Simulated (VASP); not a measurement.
Wanted: the native input for a VASP 6.6.1 run.

```yaml
Task: single point
Functional: LDA
Potentials_or_basis: VASP PAW LDA potentials, release 64 (Ag, Pd, O)
Cutoff: 520 eV
k_mesh: 8 × 7 × 5
Occupations: fermi-dirac, width 0.05 eV
Spin: no spin polarisation
Dipole_correction: no
Further_INCAR_settings: ALGO = Normal; EDIFF = 1e-06; NBANDS = 24
```

The structure of AgPdO2 lies in POSCAR:

```
AgPdO2
1.0
    3.0045097400      0.0000000000      0.0000000000
    0.0000000000      3.3471709200      0.0000000000
    0.0000000000      0.0000000000      5.4231404900
Ag Pd O
1 1 2
Direct
    0.5000000000      0.5000000000      0.5000000000
    0.0300000000      0.0000000000     -0.0147625518
    0.4700000000      0.0000000000      0.2608050818
    0.5000000000      0.0000000000      0.7539574700
```

This cell differs from its parent crystal: shortest bond scaled by 1.12.

The input as run:

INCAR

```
PREC = Accurate
ENCUT = 520
EDIFF = 1E-6
ISMEAR = -1
SIGMA = 0.05
LREAL = F
LASPH = T
NELM = 80
ALGO = Normal
ISIF = 2
LWAVE = F
LCHARG = F
GGA = CA
NBANDS = 24
```

KPOINTS

```
regular mesh
0
Gamma
  8 7 5
```

Potentials or basis: VASP PAW LDA potentials, release 64 (Ag, Pd, O).

The run is started by

```bash
$ cat potpaw_LDA.64/Ag/POTCAR potpaw_LDA.64/Pd/POTCAR potpaw_LDA.64/O/POTCAR > POTCAR
$ mpirun -np 1 vasp_std > vasp.out
```

It gave:

* Pressure: -6.0 GPa
* Largest force: 3.224 eV/Å
* Band gap on the k mesh: zero (an odd number of electrons rules out a gap without spin polarisation)

Caveat: the cell differs from its parent crystal (shortest bond scaled by 1.12); the cell stands under tension; an odd number of electrons without spin polarisation forces a metal; a magnetic or distorted state may lie lower.

Run time: 92 s on 1 thread of Intel(R) Xeon(R) Platinum 8259CL CPU @ 2.50GHz (Skylake/Cascade Lake), on a shared host, peak memory 0.23 GiB.
